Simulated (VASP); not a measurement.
# HoNbSe3 (P4mm) in VASP: notebook, part 2 of 2

VASP 6.6.1.

### Step 3. Single point, PBE, collinear spin, zero start

Input file INCAR:

```
ALGO     = Normal         # electronic algorithm
EDIFF    = 1E-6           # SCF threshold, eV
ENCUT    = 500            # plane-wave cutoff, eV
GGA      = PE             # functional
GGA_COMPAT= False        
ISIF     = 2              # what is computed and relaxed
ISMEAR   = 0              # smearing method
ISPIN    = 2              # spin polarisation
LASPH    = True           # aspherical terms in the spheres
LCHARG   = False          # write CHGCAR
LMAXMIX  = 6              # l up to which the mixer works
LORBIT   = 11             # projections on sites
LREAL    = False          # projectors in reciprocal space
LWAVE    = False          # write WAVECAR
MAGMOM   = 0 0 0 0 0      # initial moments
NBANDS   = 32             # bands
NELM     = 200            # most SCF steps
PREC     = Accurate       # precision mode
SIGMA    = 0.1            # smearing width, eV
```

Input file KPOINTS:

```
k-points
0
Gamma
  4 4 4
```

Input file POSCAR:

```
HoNbSe3
1.0
    4.5836481600      0.0000000000      0.0000000000
    0.0000000000      4.5836481600      0.0000000000
    0.0000000000      0.0000000000      5.7943464800
Ho Nb Se
1 1 3
Direct
    0.0000000000      0.0000000000      0.9838940500
    0.5000000000      0.5000000000      0.6872155100
    0.0000000000      0.5000000000      0.5006765100
    0.5000000000      0.5000000000      0.1001364400
    0.5000000000      0.0000000000      0.5006765100
```

Potentials or basis: VASP PAW PBE potentials, release 64 (Ho_3, Nb_sv, Se), 4f in core.

Run with:

```sh
> cat potpaw_PBE.64/Ho_3/POTCAR potpaw_PBE.64/Nb_sv/POTCAR potpaw_PBE.64/Se/POTCAR > POTCAR
> mpirun -np 1 vasp_std > vasp.out
```

OUTCAR:

```text
EDIFF = 1E-6
   ENCUT = 500
   GGA = PE
   ISIF = 2
   ISMEAR = 0
   ISPIN = 2
   LASPH = True
   LORBIT = 11
   LREAL = False
   NELM = 200
   PREC = Accurate

 ion  position               nearest neighbor table
   1  0.000  0.000  0.984-
   2  0.500  0.500  0.687-   4 2.39   3 2.53   5 2.53   5 2.53   3 2.53
   3  0.000  0.500  0.501-   2 2.53   2 2.53
   4  0.500  0.500  0.100-   2 2.39
   5  0.500  0.000  0.501-   2 2.53   2 2.53

  LATTYP: Found a simple tetragonal cell.
[... 1487 lines left out ...]
     0.000000000  4.583648160  0.000000000     0.000000000  0.218166832  0.000000000
     0.000000000  0.000000000  5.794346480     0.000000000  0.000000000  0.172582017

 POSITION                                       TOTAL-FORCE (eV/Angst)
 -----------------------------------------------------------------------------------
      0.00000      0.00000      5.70102         0.000000      0.000000     -0.180187
      2.29182      2.29182      3.98196        -0.000000      0.000000     -0.125931
      0.00000      2.29182      2.90109         0.000000      0.000000      0.271871
      2.29182      2.29182      0.58023         0.000000     -0.000000     -0.237625
      2.29182      0.00000      2.90109         0.000000      0.000000      0.271871
 -----------------------------------------------------------------------------------
    total drift:                                0.000000      0.000000      0.000096

  FREE ENERGIE OF THE ION-ELECTRON SYSTEM (eV)
  ---------------------------------------------------
  free  energy   TOTEN  =       -27.8266484411 eV

  energy  without entropy=      -27.8022768869  energy(sigma->0) =      -27.81446266

 total charge

# of ion       s       p       d       tot
------------------------------------------
    1        0.283   6.268   0.806   7.357
    2        2.172   6.011   2.539  10.721
    3        1.479   2.323   0.052   3.854
    4        1.480   2.322   0.053   3.855
    5        1.479   2.323   0.052   3.854
--------------------------------------------------
tot          6.893  19.246   3.503  29.642

 magnetization (x)

# of ion       s       p       d       tot
------------------------------------------
    1        0.000   0.000   0.000   0.000
    2       -0.000  -0.000  -0.000  -0.000
    3        0.000   0.000  -0.000   0.000
    4        0.000   0.000   0.000   0.000
    5        0.000   0.000  -0.000   0.000
--------------------------------------------------
tot         -0.000   0.000  -0.000  -0.000
```

OSZICAR:

```text
N       E                     dE             d eps       ncg     rms          rms(c)
DAV:   1     0.338186171911E+03    0.33819E+03   -0.17142E+04  2488   0.112E+03
DAV:   2     0.499404893832E+01   -0.33319E+03   -0.31914E+03  3456   0.395E+02
DAV:   3    -0.269434050356E+02   -0.31937E+02   -0.30705E+02  4088   0.102E+02
DAV:   4    -0.290354263470E+02   -0.20920E+01   -0.20664E+01  4056   0.198E+01
DAV:   5    -0.292031634881E+02   -0.16774E+00   -0.16729E+00  3392   0.459E+00    0.133E+01
DAV:   6    -0.281321989195E+02    0.10710E+01   -0.76622E+00  4136   0.121E+01    0.844E+00
DAV:   7    -0.279055534448E+02    0.22665E+00   -0.29294E+00  3888   0.808E+00    0.646E+00
DAV:   8    -0.278223841705E+02    0.83169E-01   -0.36418E-01  3528   0.384E+00    0.232E+00
DAV:   9    -0.278281728186E+02   -0.57886E-02   -0.52802E-02  3992   0.123E+00    0.514E-01
DAV:  10    -0.278266036155E+02    0.15692E-02   -0.12307E-02  3584   0.679E-01    0.169E-01
DAV:  11    -0.278266389292E+02   -0.35314E-04   -0.11483E-03  3544   0.224E-01    0.891E-02
DAV:  12    -0.278266466326E+02   -0.77034E-05   -0.11547E-04  3544   0.679E-02    0.396E-02
DAV:  13    -0.278266465442E+02    0.88347E-07   -0.26519E-05  3928   0.301E-02    0.134E-02
DAV:  14    -0.278266487211E+02   -0.21768E-05   -0.50318E-06  3232   0.168E-02    0.493E-03
DAV:  15    -0.278266484411E+02    0.28000E-06   -0.39767E-07  1896   0.473E-03
   1 F= -.27826648E+02 E0= -.27814463E+02  d E =-.243716E-01  mag=    -0.0000
```

stdout:

```text
POSCAR found type information on POSCAR HoNbSe
 POSCAR found :  3 types and       5 ions
 scaLAPACK will be used
 LDA part: xc-table for (Slater+PW92), standard interpolation
 POSCAR, INCAR and KPOINTS ok, starting setup
 FFT: planning ... GRIDC
 FFT: planning ... GRID_SOFT
 FFT: planning ... GRID
 WAVECAR not read
 entering main loop
```

Run time: 76 s. Hardware: 1 thread of Intel Xeon 6975P-C (Granite Rapids), shared host; peak memory 0.32 GiB.

What came out:

```yaml
Free_energy: -27.8266 eV
Pressure: 0.4 GPa
Largest_force: 0.272 eV/Å
Band_gap_on_the_k_mesh: zero (filled and empty bands overlap)
Net_moment: 0.00 μB per cell
Valence_electrons_inside_the_program's_atomic_spheres: Ho 7.36; Nb 10.72; Se 3.85
```

Forces in eV/Å, atoms in the order of the input:
```
Ho   0.000  0.000 -0.180
Nb   0.000  0.000 -0.126
Se   0.000  0.000  0.272
Se   0.000  0.000 -0.238
Se   0.000  0.000  0.272
```

Stress tensor (GPa, compression positive):
```
0.51 0.00 0.00
0.00 0.51 0.00
0.00 0.00 0.07
```

Levels at points of the mesh, in eV from the Fermi level:
Spin up:
| k point | band 17 | band 18 | band 19 | band 20 | band 21 | band 22 | band 23 | band 24 |
| --- | --- | --- | --- | --- | --- | --- | --- | --- |
| (0.00, 0.00, 0.00) | -2.68 | -1.20 | -1.20 | -1.02 | -1.00 | -0.40 | 0.78 | 0.78 |
| (0.50, 0.00, 0.00) | -3.50 | -3.12 | -2.74 | 0.08 | 0.37 | 0.56 | 1.78 | 1.87 |
| (0.50, 0.50, 0.00) | -3.37 | -3.25 | -0.57 | 0.08 | 0.52 | 0.59 | 0.59 | 1.45 |
| (0.00, 0.00, 0.50) | -3.00 | -1.31 | -1.31 | -0.94 | 0.73 | 0.77 | 1.30 | 1.30 |
| (0.50, 0.00, 0.50) | -2.99 | -2.88 | -2.03 | -0.09 | 0.58 | 0.90 | 1.19 | 1.45 |
| (0.50, 0.50, 0.50) | -1.69 | -1.69 | -1.11 | -0.77 | -0.77 | 0.33 | 0.65 | 1.60 |
Spin down:
| k point | band 17 | band 18 | band 19 | band 20 | band 21 | band 22 | band 23 | band 24 |
| --- | --- | --- | --- | --- | --- | --- | --- | --- |
| (0.00, 0.00, 0.00) | -2.68 | -1.20 | -1.20 | -1.02 | -1.00 | -0.40 | 0.78 | 0.78 |
| (0.50, 0.00, 0.00) | -3.50 | -3.12 | -2.74 | 0.08 | 0.37 | 0.56 | 1.78 | 1.87 |
| (0.50, 0.50, 0.00) | -3.37 | -3.25 | -0.57 | 0.08 | 0.52 | 0.59 | 0.59 | 1.45 |
| (0.00, 0.00, 0.50) | -3.00 | -1.31 | -1.31 | -0.94 | 0.73 | 0.77 | 1.30 | 1.30 |
| (0.50, 0.00, 0.50) | -2.99 | -2.88 | -2.03 | -0.09 | 0.58 | 0.90 | 1.19 | 1.45 |
| (0.50, 0.50, 0.50) | -1.69 | -1.69 | -1.11 | -0.77 | -0.77 | 0.33 | 0.65 | 1.60 |

Caveat: the magnetic or orbital state may not be the lowest; spin-orbit coupling is left out, which moves the levels of the heavy elements; the 4f electrons are frozen in the core, so they carry no moment and show no levels.

### Step 4. Single point, PBE

This run uses another cell than the first one, of 31.20 Å³/atom.

Input file INCAR:

```
PREC = Accurate
ENCUT = 500
EDIFF = 1E-6
ISMEAR = 0
SIGMA = 0.1
LREAL = F
LASPH = T
NELM = 200
ALGO = Normal
ISIF = 2
LWAVE = F
LCHARG = T
GGA = PE
LELF = T
LVHAR = T
NBANDS = 28
GGA_COMPAT = F
LMAXMIX = 6
```

Input file KPOINTS:

```
regular mesh
0
Gamma
  8 8 6
```

Input file POSCAR:

```
HoNbSe3
1.0
    4.8700305225      0.0000000000      0.0000000000
    0.0000000000      4.8700305225      0.0000000000
    0.0000000000      0.0000000000      6.5770899544
Ho Nb Se
1 1 3
Direct
    0.0000000000      0.0000000000      0.7994303313
    0.5000000000      0.5000000000      0.7261169293
    0.0000000000      0.5000000000      0.5819778605
    0.5000000000      0.5000000000      0.0830960384
    0.5000000000      0.0000000000      0.5819778605
```

Run with:

```sh
> cat potpaw_PBE.64/Ho_3/POTCAR potpaw_PBE.64/Nb_sv/POTCAR potpaw_PBE.64/Se/POTCAR > POTCAR
> mpirun -np 1 vasp_std > vasp.out
```

Wall time 2.1 min (1 thread of Intel Xeon 6975P-C (Granite Rapids), shared host); peak memory 0.4 GiB.

Results (log left out):

```
Free energy            : -29.5372 eV
Pressure               : 0.0 GPa
Largest force          : 0.019 eV/Å
Band gap on the k mesh : zero (bands 20 and 21 overlap by 0.56 eV)
```

Forces on the atoms (eV/Å):
```
Ho   0.000  0.000  0.019
Nb   0.000  0.000 -0.006
Se   0.000  0.000 -0.009
Se   0.000  0.000  0.005
Se   0.000  0.000 -0.009
```

Levels at points of the mesh, in eV from the Fermi level:
| k point | band 17 | band 18 | band 19 | band 20 | band 21 | band 22 | band 23 | band 24 |
| --- | --- | --- | --- | --- | --- | --- | --- | --- |
| (0.00, 0.00, 0.00) | -2.86 | -2.04 | -2.04 | -1.84 | 0.40 | 1.67 | 1.67 | 1.67 |
| (0.50, 0.00, 0.00) | -3.13 | -2.90 | -2.88 | 0.31 | 0.64 | 0.65 | 0.77 | 0.96 |
| (0.50, 0.50, 0.00) | -2.77 | -2.77 | -1.84 | -0.72 | -0.25 | 0.65 | 0.65 | 1.93 |
| (0.00, 0.00, 0.50) | -2.82 | -1.97 | -1.97 | -1.83 | 0.94 | 1.59 | 1.59 | 1.65 |
| (0.50, 0.00, 0.50) | -3.18 | -2.80 | -2.20 | 0.18 | 0.28 | 0.85 | 1.03 | 1.60 |
| (0.50, 0.50, 0.50) | -2.07 | -2.07 | -1.83 | -0.26 | 0.00 | 0.36 | 0.36 | 1.66 |

Caveat: spin-orbit coupling is left out, which moves the levels of the heavy elements; the 4f electrons are frozen in the core, so they carry no moment and show no levels; the run has no spin polarisation.

### Step 5. Single point, PBE

This run uses another cell than the first one, of 31.20 Å³/atom.

Input file INCAR:

```
SYSTEM = HoNbSe3
ALGO = Normal
EDIFF = 1E-6
ENCUT = 500
GGA = PE
GGA_COMPAT = .False.
ISIF = 2
ISMEAR = 0
LASPH = .True.
LCHARG = .False.
LMAXMIX = 6
LREAL = .False.
LWAVE = .False.
NBANDS = 28
NELM = 200
PREC = Accurate
SIGMA = 0.1
```

Input file KPOINTS:

```
k-points
0
Gamma
  8 8 8
  0 0 0
```

POSCAR is that of step 4.

Run with:

```sh
> cat potpaw_PBE.64/Ho_3/POTCAR potpaw_PBE.64/Nb_sv/POTCAR potpaw_PBE.64/Se/POTCAR > POTCAR
> mpirun -np 1 vasp_std > vasp.out
```

Wall time 2.5 min (1 thread of Intel Xeon 6975P-C (Granite Rapids), shared host); peak memory 0.47 GiB.

Results (log left out):

| Quantity | Value |
| --- | --- |
| Free energy | -29.5369 eV |
| Pressure | 0.0 GPa |
| Largest force | 0.019 eV/Å |
| Band gap on the k mesh | zero (bands 20 and 21 overlap by 0.57 eV) |

Forces on the atoms (eV/Å):
```
Ho   0.000  0.000  0.019
Nb   0.000  0.000 -0.008
Se   0.000  0.000 -0.008
Se   0.000  0.000  0.005
Se   0.000  0.000 -0.008
```

Levels at points of the mesh, in eV from the Fermi level:
```
           k point  band 18  band 19  band 20  band 21  band 22  band 23
(0.00, 0.00, 0.00)    -2.04    -2.04    -1.84     0.40     1.67     1.67
(0.50, 0.00, 0.00)    -2.90    -2.88     0.31     0.64     0.65     0.77
(0.50, 0.50, 0.00)    -2.77    -1.84    -0.72    -0.25     0.65     0.65
(0.00, 0.00, 0.50)    -1.97    -1.97    -1.83     0.94     1.59     1.59
(0.50, 0.00, 0.50)    -2.80    -2.20     0.18     0.28     0.85     1.03
(0.50, 0.50, 0.50)    -2.07    -1.83    -0.26     0.00     0.36     0.36
```

Caveat: spin-orbit coupling is left out, which moves the levels of the heavy elements; the 4f electrons are frozen in the core, so they carry no moment and show no levels; the run has no spin polarisation.

### Step 6. Overview

| spin | cell | k mesh | gap on the mesh (eV) | pressure (GPa) | largest force (eV/Å) |
| --- | --- | --- | --- | --- | --- |
| off | a = 4.584, b = 4.584, c = 5.794 Å, 5 atoms, atomic positions A | 4 × 4 × 4 | none | 0.4 | 0.27 |
| collinear, zero start | a = 4.584, b = 4.584, c = 5.794 Å, 5 atoms, atomic positions A | 4 × 4 × 4 | none | 0.4 | 0.27 |
| off | a = 4.870, b = 4.870, c = 6.577 Å, 5 atoms, atomic positions B | 8 × 8 × 6 | none | 0.0 | 0.02 |
| off | a = 4.870, b = 4.870, c = 6.577 Å, 5 atoms, atomic positions B | 8 × 8 × 8 | none | 0.0 | 0.02 |

Alike in all rows: task single point; level PBE; potentials or basis VASP PAW PBE potentials, release 64 (Ho_3, Nb_sv, Se), 4f in core; cutoff (eV) 500; smearing gaussian 0.1 eV.

Caveats: spin-orbit coupling is left out, which moves the levels of the heavy elements; the 4f electrons are frozen in the core, so they carry no moment and show no levels; the magnetic or orbital state may not be the lowest (at least some runs).

Absolute energies hang on the potentials; compare differences alone.
